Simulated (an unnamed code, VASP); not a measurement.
**HfC47: VASP beside the unnamed code**

```
Hf C
1.0
     3.70500   -2.13908   -6.79000
     3.70500   -2.13908    6.79000
    -7.41000   -4.27817    0.00000
Hf C
1 47
Cartesian
  0.0059 -0.5376 -1.2854
  3.7414 -2.3003 0.1543
  -1.2030 -6.5533 -0.0064
  -4.8679 -4.4341 0.1770
  -2.4377 -4.4394 0.1957
  1.2454 -6.5542 -0.0032
  -3.7003 -2.3005 0.1851
  0.0206 -4.4178 0.1138
  2.4792 -4.4397 0.1904
  -1.2490 -2.3059 0.2293
  1.2906 -2.3056 0.2056
  4.9101 -4.4337 0.1941
  3.6845 -1.9644 -3.4005
  3.6825 -1.9560 3.2005
  -1.2490 -6.2390 3.3489
  -1.2589 -6.2352 -3.4283
  -2.4880 -4.0966 3.3741
  -2.4891 -4.1038 -3.3853
  -0.0200 -4.1072 -3.4026
  -0.0210 -4.1045 3.4135
  2.4430 -4.1079 3.3200
  2.4482 -4.1027 -3.3702
  1.2067 -1.9600 3.3582
  1.2202 -1.9686 -3.4752
  1.3721 -0.9046 0.1418
  4.9580 -3.0016 0.0874
  0.0212 -7.2078 -0.2685
  -3.6525 -5.1509 0.1911
  -1.2062 -5.1384 0.1226
  -1.2113 -5.1407 -6.6932
  -2.4675 -3.0283 0.2273
  1.2479 -5.1391 0.1234
  3.6940 -5.1510 0.2072
  0.0204 -3.0002 0.1653
  2.5089 -3.0278 0.1982
  2.3759 -3.0435 -6.6175
  2.4564 -1.2526 -3.4392
  2.4414 -1.2442 3.3076
  -2.4840 -5.5228 3.3079
  -2.4893 -5.5290 -3.3925
  -0.0204 -5.5253 -3.4122
  -0.0195 -5.5285 3.4001
  -1.2578 -3.3962 -3.4093
  -1.2570 -3.3902 3.4205
  1.2078 -3.3919 3.3684
  1.2174 -3.3954 -3.4030
  3.6832 -3.3882 -3.3880
  3.6832 -3.3981 3.1962
```

Alike in both runs: functional PBE; k mesh 2 × 2 × 2; occupations gaussian, width 0.05 eV; collinear spin.

The unnamed code relaxed the structure, and its values are those at the end. VASP's run is a single point on that final structure, the one shown.

|  | VASP | unnamed code |
| --- | --- | --- |
| version | VASP 6.6.1 | unnamed code |
| potentials or method | VASP PAW PBE potentials, release 64 (Hf_pv, C) | scalar-relativistic, plane waves, PAW |
| plane-wave cutoff (eV) | 520 | 420 |
| valence electrons in the cell | 198 | 214 |

|  | VASP | unnamed code | unnamed code less VASP |
| --- | --- | --- | --- |
| rms of the force components (eV/Å) | 0.017 | 0.013 | -0.0037 |
| net moment per atom (μB) | 0.00 | 0.00 | 0.000 |

VASP's potentials hold 198 valence electrons a cell and the unnamed code's 214, so a difference there can come from the potentials and not from the codes. The unnamed code's warnings: seeded moment not kept.

The k mesh is coarse, so the values compare programs but aren't converged. Neither program's run includes spin-orbit coupling.

Time and hardware:

- unnamed code: 14 min of wall time on 4 threads of an Arm Neoverse N1, started by `dft run input.yaml --threads 4 --pin off --max-ram 10240MiB --backend cpu --events-out ev --progress --plain --runs-dir out`.

Each run was timed once on a shared host, so it is rough. The unnamed code's time covers its whole relaxation, of 13 steps. The unnamed code was a development build.
